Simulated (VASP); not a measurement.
# Ta2PbO3 (P4mm) in VASP: single point with PBE

Aim: the single point of Ta2PbO3 with PBE.

Everything below comes from runs of VASP 6.6.1. Logs are shortened: lines on timing, memory, paths and dates and some standing lists are left out, and cuts for length are marked.

### 1 The cell of the first run

It takes space group P4mm (No. 99, tetragonal). The conventional cell has a = 3.266 Å, b = 3.266 Å, c = 7.741 Å, α = 90.00°, β = 90.00°, γ = 90.00°. Within 2.8 Å of Ta (site symmetry 4mm) lie 8 O at 2.10 to 2.40 Å. Within 2.8 Å of Ta (site symmetry 4mm) lie 4 O at 2.14 Å. Within 3.9 Å of Pb (site symmetry 4mm) lie 5 Ta at 3.00 to 3.08 Å and 4 Pb at 3.27 Å and 8 O at 3.29 to 3.79 Å. O (site symmetry 2mm) has 4 Ta at 2.10 to 2.14 Å and 6 O at 2.31 to 2.57 Å within 2.8 Å. Within 3.4 Å of O (site symmetry 4mm) lie 5 Ta at 2.40 to 3.36 Å and 8 O at 2.57 to 3.27 Å and 4 Pb at 3.29 Å.

The cell was generated, and may not be a known phase.

### 2 Single point, PBE

The input, INCAR:

```
SYSTEM = Ta2PbO3
  PREC = Accurate
  ENCUT = 600
  EDIFF = 1E-6
  ISMEAR = 0
  SIGMA = 0.2
  LREAL = .False.
  LASPH = .True.
  NELM = 120
  ALGO = Normal
  ISIF = 2
  LWAVE = .False.
  LCHARG = .False.
  GGA = PE
  NBANDS = 36
  GGA_COMPAT = .False.
```

The input, KPOINTS:

```
Automatic mesh
0
Gamma
  5 5 3
  0 0 0
```

The input, POSCAR:

```
Ta2PbO3
1.0
    3.2658081722      0.0000000000      0.0000000000
    0.0000000000      3.2658081722      0.0000000000
    0.0000000000      0.0000000000      7.7407110715
Ta Pb O
2 1 3
Direct
    0.5000000000      0.5000000000      0.2031633027
    0.0000000000      0.0000000000      0.8541348348
    0.5000000000      0.5000000000      0.5906006855
    0.5000000000      0.0000000000      1.0318810775
    0.0000000000      0.5000000000      1.0318810775
    0.0000000000      0.0000000000      0.2883390520
```

Potentials or basis: VASP PAW PBE potentials, release 64 (Ta_pv, Pb_d, O).

Started as:

```console
$ cat potpaw_PBE.64/Ta_pv/POTCAR potpaw_PBE.64/Pb_d/POTCAR potpaw_PBE.64/O/POTCAR > POTCAR
$ mpirun -np 1 vasp_std > vasp.out
```

OUTCAR:

```text
SYSTEM = Ta2PbO3
   PREC = Accurate
   ENCUT = 600
   EDIFF = 1E-6
   ISMEAR = 0
   LREAL = .False.
   LASPH = .True.
   NELM = 120
   ISIF = 2
   GGA = PE

 ion  position               nearest neighbor table
   1  0.500  0.500  0.203-   4 2.10   5 2.10   4 2.10   5 2.10   6 2.40   6 2.40   6 2.40   6 2.40
                             3 3.00   2 3.55   2 3.55   2 3.55   2 3.55
   2  0.000  0.000  0.854-   4 2.14   5 2.14   5 2.14   4 2.14   3 3.08   3 3.08   3 3.08   3 3.08
                             1 3.55   1 3.55   1 3.55   1 3.55
   3  0.500  0.500  0.591-   1 3.00   2 3.08   2 3.08   2 3.08   2 3.08
   4  0.500  0.000  0.032-   1 2.10   1 2.10   2 2.14   2 2.14
   5  0.000  0.500  0.032-   1 2.10   1 2.10   2 2.14   2 2.14
   6  0.000  0.000  0.288-   1 2.40   1 2.40   1 2.40   1 2.40

  LATTYP: Found a simple tetragonal cell.
 ALAT       =     3.2658081722
 C/A-ratio  =     2.3702283366

  Lattice vectors:

 A1 = (   3.2658081722,   0.0000000000,   0.0000000000)
 A2 = (   0.0000000000,   3.2658081722,   0.0000000000)
 A3 = (   0.0000000000,   0.0000000000,   7.7407110715)

Analysis of symmetry for initial positions (statically):
=====================================================================
 Subroutine PRICEL returns:
 Original cell was already a primitive cell.

 Routine SETGRP: Setting up the symmetry group for a
 simple tetragonal supercell.

 Subroutine GETGRP returns: Found  8 space group operations
 (whereof  8 operations were pure point group operations)
 out of a pool of 16 trial point group operations.

The static configuration has the point symmetry C_4v.

Analysis of symmetry for dynamics (positions and initial velocities):
=====================================================================
 Subroutine PRICEL returns:
 Original cell was already a primitive cell.

 Routine SETGRP: Setting up the symmetry group for a
 simple tetragonal supercell.

 Subroutine GETGRP returns: Found  8 space group operations
 (whereof  8 operations were pure point group operations)
 out of a pool of 16 trial point group operations.

The dynamic configuration has the point symmetry C_4v.

 Subroutine INISYM returns: Found  8 space group operations
 (whereof  8 operations are pure point group operations),
 and found     1 'primitive' translations

----------------------------------------------------------------------------------------

                                     Primitive cell

  volume of cell :      82.5586

  direct lattice vectors                    reciprocal lattice vectors
     3.265808172  0.000000000  0.000000000     0.306202920  0.000000000  0.000000000
     0.000000000  3.265808172  0.000000000     0.000000000  0.306202920  0.000000000
     0.000000000  0.000000000  7.740711071     0.000000000  0.000000000  0.129187098

  length of vectors
     3.265808172  3.265808172  7.740711071     0.306202920  0.306202920  0.129187098

  position of ions in fractional coordinates (direct lattice)
     0.500000000  0.500000000  0.203163303
     0.000000000  0.000000000  0.854134835
     0.500000000  0.500000000  0.590600686
     0.500000000  0.000000000  0.031881078
     0.000000000  0.500000000  0.031881078
     0.000000000  0.000000000  0.288339052

  ion indices of the primitive-cell ions
   primitive index   ion index
                 1           1
                 2           2
                 3           3
                 4           4
                 5           5
                 6           6

----------------------------------------------------------------------------------------

 KPOINTS: Automatic mesh

Automatic generation of k-mesh.
 Grid dimensions read from file:
 generate k-points for:    5    5    3

 Generating k-lattice:

  Cartesian coordinates                     Fractional coordinates (reciprocal lattice)
     0.061240584  0.000000000  0.000000000     0.200000000  0.000000000  0.000000000
     0.000000000  0.061240584  0.000000000     0.000000000  0.200000000  0.000000000
     0.000000000  0.000000000  0.043062366     0.000000000  0.000000000  0.333333333

  Length of vectors
     0.061240584  0.061240584  0.043062366

  Shift w.r.t. Gamma in fractional coordinates (k-lattice)
     0.000000000  0.000000000  0.000000000

 Subroutine IBZKPT returns following result:
 ===========================================

 Found     12 irreducible k-points:

 Following reciprocal coordinates:
            Coordinates               Weight
  0.000000  0.000000  0.000000      1.000000
  0.200000  0.000000  0.000000      4.000000
  0.400000  0.000000  0.000000      4.000000
  0.200000  0.200000  0.000000      4.000000
  0.400000  0.200000  0.000000      8.000000
  0.400000  0.400000  0.000000      4.000000
  0.000000  0.000000  0.333333      2.000000
  0.200000  0.000000  0.333333      8.000000
  0.400000  0.000000  0.333333      8.000000
  0.200000  0.200000  0.333333      8.000000
  0.400000  0.200000  0.333333     16.000000
  0.400000  0.400000  0.333333      8.000000
   k-points           NKPTS =     12   k-points in BZ     NKDIM =     12   number of bands    NBANDS=     36
   number of dos      NEDOS =    301   number of ions     NIONS =      6
   total plane-waves  NPLWV =  50176
   dimension x,y,z NGX =    28 NGY =   28 NGZ =   64
   dimension x,y,z NGXF=    56 NGYF=   56 NGZF=  128
   ions per type =               2   1   3
   NGX,Y,Z   is equivalent  to a cutoff of  14.25, 14.25, 13.75 a.u.
   NGXF,Y,Z  is equivalent  to a cutoff of  28.51, 28.51, 27.49 a.u.
 SYSTEM =  Ta2PbO3
   PREC   = accura    normal or accurate (medium, high low for compatibility)
   ISTART =      0    job   : 0-new  1-cont  2-samecut
   ICHARG =      2    charge: 1-file 2-atom 10-const
   ISPIN  =      1    spin polarized calculation?
   LNONCOLLINEAR =      F non collinear calculations
   LSORBIT =      F    spin-orbit coupling
   LASPH  =      T    aspherical Exc in radial PAW
   ENCUT  =  600.0 eV  44.10 Ry    6.64 a.u.   6.52  6.52 15.46*2*pi/ulx,y,z
   NELM   =    120;   NELMIN=  2; NELMDL= -5     # of ELM steps
   EDIFF  = 0.1E-05   stopping-criterion for ELM
   LREAL  =      F    real-space projection
   EDIFFG = 0.1E-04   stopping-criterion for IOM
   NSW    =      0    number of steps for IOM
   IBRION =     -1    ionic relax: 0-MD 1-quasi-New 2-CG
   NFREE  =      0    steps in history (QN), initial steepest desc. (CG)
   ISIF   =      2    stress and relaxation
   ISYM   =      2    0-nonsym 1-usesym 2-fastsym
   POTIM  = 0.5000    time-step for ionic-motion
   TEBEG  =    0.0;   TEEND  =   0.0 temperature during run
   PSTRESS=    0.0 pullay stress
   NELECT =      54.0000    total number of electrons
   NUPDOWN=      -1.0000    fix difference up-down
   EMIN   =  10.00;   EMAX   =-10.00  energy-range for DOS
   EFERMI =   0.00;   METHOD = LEGACY
   ISMEAR =     0;   SIGMA  =   0.20  broadening in eV -4-tet -1-fermi 0-gaus
   EFERMI_NEDOS =   21; number of points for ismear=-14 and -15
   IALGO  =     38    algorithm
   IMIX   =      4    mixing-type and parameters
     AMIX     =   0.40;   BMIX     =  1.00
     AMIX_MAG =   1.60;   BMIX_MAG =  1.00
  volume/ion in A,a.u.               =      13.76        92.86
  Fermi-wavevector in a.u.,A,eV,Ry     =   1.421081  2.685453 27.476555  2.019470
  Thomas-Fermi vector in A             =   2.541928
   LORBIT       =      0    0 simple, 1 ext, 2 COOP (PROOUT), +10 PAW based schemes
   GGA     = PE    functional components
   LHFCALC =     F    Hartree Fock is set to
   AEXX    =    0.0000 exact exchange contribution
   IVDW    =     0    specifies the selected vdW correction
   LEPSILON=     F    determine dielectric tensor
   LRPA    =     F    only Hartree local field effects (RPA)
 non-spin polarized calculation
 Gauss-broadening in eV      SIGMA  =   0.20
  energy-cutoff  :      600.00
  volume of cell :       82.56
 maximum number of plane-waves:      2791
 NGX is ok and might be reduce to    28

 number of electron      54.0000009 magnetization

 Free energy of the ion-electron system (eV)
  ---------------------------------------------------
  ext. energy  EPLUGINS =         0.00000000
  ---------------------------------------------------
  free energy    TOTEN  =       -50.05975221 eV

  energy without entropy =      -50.01381492  energy(sigma->0) =      -50.03678356

 E-fermi :   7.6112     XC(G=0): -11.9309

 val. band max:        7.5328231224   @ k =   0.4000   0.0000   0.0000
 cond. band min:       7.6179503842   @ k =   0.4000   0.0000   0.3333
 fundamental gap:      0.0851272618
 Fermi energy:         7.6112373409

 k-point     1 :       0.0000    0.0000    0.0000
  band No.  band energies     occupation
      1     -29.4661      2.00000
      2     -29.4661      2.00000
      3     -29.4613      2.00000
      4     -28.2862      2.00000
      5     -28.1037      2.00000
      6     -28.1037      2.00000
[... 28 lines left out ...]
     35      10.6124      0.00000
     36      11.0350      0.00000

 k-point     2 :       0.2000    0.0000    0.0000
  band No.  band energies     occupation
      1     -29.5717      2.00000
      2     -29.4581      2.00000
      3     -29.4388      2.00000
      4     -28.2747      2.00000
      5     -28.1955      2.00000
      6     -28.0970      2.00000
[... 28 lines left out ...]
     35      11.0139      0.00000
     36      12.3603      0.00000

 k-point     3 :       0.4000    0.0000    0.0000
  band No.  band energies     occupation
      1     -29.7295      2.00000
      2     -29.4449      2.00000
      3     -29.4107      2.00000
      4     -28.3504      2.00000
      5     -28.2457      2.00000
      6     -28.0861      2.00000
[... 28 lines left out ...]
     35      11.2047      0.00000
     36      12.6297      0.00000
[... 274 lines left out ...]
 k-point    11 :       0.4000    0.2000    0.3333
  band No.  band energies     occupation
      1     -29.7157      2.00000
      2     -29.5437      2.00000
      3     -29.3902      2.00000
      4     -28.3422      2.00000
      5     -28.2357      2.00000
      6     -28.1746      2.00000
[... 28 lines left out ...]
     35      11.4438      0.00000
     36      12.0749      0.00000

 k-point    12 :       0.4000    0.4000    0.3333
  band No.  band energies     occupation
      1     -29.6955      2.00000
      2     -29.6907      2.00000
      3     -29.3635      2.00000
      4     -28.3305      2.00000
      5     -28.3277      2.00000
      6     -28.2045      2.00000
[... 28 lines left out ...]
     35      11.2541      0.00000
     36      11.9006      0.00000

------------------------ aborting loop because EDIFF is reached ----------------------------------------

  FORCE on cell =-STRESS in cart. coord.  units (eV):
  Direction    XX          YY          ZZ          XY          YZ          ZX
  --------------------------------------------------------------------------------------
  -------------------------------------------------------------------------------------
  Total        0.1077437      0.1077437      0.1513310      0.0000000      0.0000000      0.0000000
  in kB        2.0909332      2.0909332      2.9368133      0.0000000      0.0000000      0.0000000
  external PRESSURE =       2.3728933 kB  Pullay stress =       0.0000000 kB

 VOLUME and BASIS-vectors are now :
 -----------------------------------------------------------------------------
  energy-cutoff  :      600.00
  volume of cell :       82.56
      direct lattice vectors                 reciprocal lattice vectors
     3.265808172  0.000000000  0.000000000     0.306202920  0.000000000  0.000000000
     0.000000000  3.265808172  0.000000000     0.000000000  0.306202920  0.000000000
     0.000000000  0.000000000  7.740711071     0.000000000  0.000000000  0.129187098

 POSITION                                       TOTAL-FORCE (eV/Angst)
 -----------------------------------------------------------------------------------
      1.63290      1.63290      1.57263        -0.000000      0.000000      0.063431
      0.00000      0.00000      6.61161        -0.000000      0.000000     -0.044171
      1.63290      1.63290      4.57167        -0.000000     -0.000000     -0.009309
      1.63290      0.00000      0.24678        -0.000000      0.000000     -0.010642
      0.00000      1.63290      0.24678         0.000000      0.000000     -0.010642
      0.00000      0.00000      2.23195        -0.000000      0.000000      0.011334
 -----------------------------------------------------------------------------------
    total drift:                                0.000000      0.000000      0.000146

  FREE ENERGIE OF THE ION-ELECTRON SYSTEM (eV)
  ---------------------------------------------------
  free  energy   TOTEN  =       -50.0597522081 eV

  energy  without entropy=      -50.0138149172  energy(sigma->0) =      -50.03678356
```

Run time: 62 s. Hardware: 1 thread of Intel Xeon 8481C, shared host; peak memory 0.23 GiB.

Results:

```yaml
Free_energy: -50.0598 eV
Pressure: 0.2 GPa
Largest_force: 0.063 eV/Å
Band_gap_on_the_k_mesh: 0.03 eV (least direct gap 0.32 eV)
```

Forces in eV/Å, atoms in the order of the input:
```
Ta   0.000  0.000  0.063
Ta   0.000  0.000 -0.044
Pb   0.000  0.000 -0.009
O    0.000  0.000 -0.011
O    0.000  0.000 -0.011
O    0.000  0.000  0.011
```

Caveat: the smearing spreads over this small gap; spin-orbit coupling is left out, which moves the levels of the heavy elements. A k mesh can miss the band edges.

The gap in the log of VASP goes by the Fermi energy; the results here count the filled bands.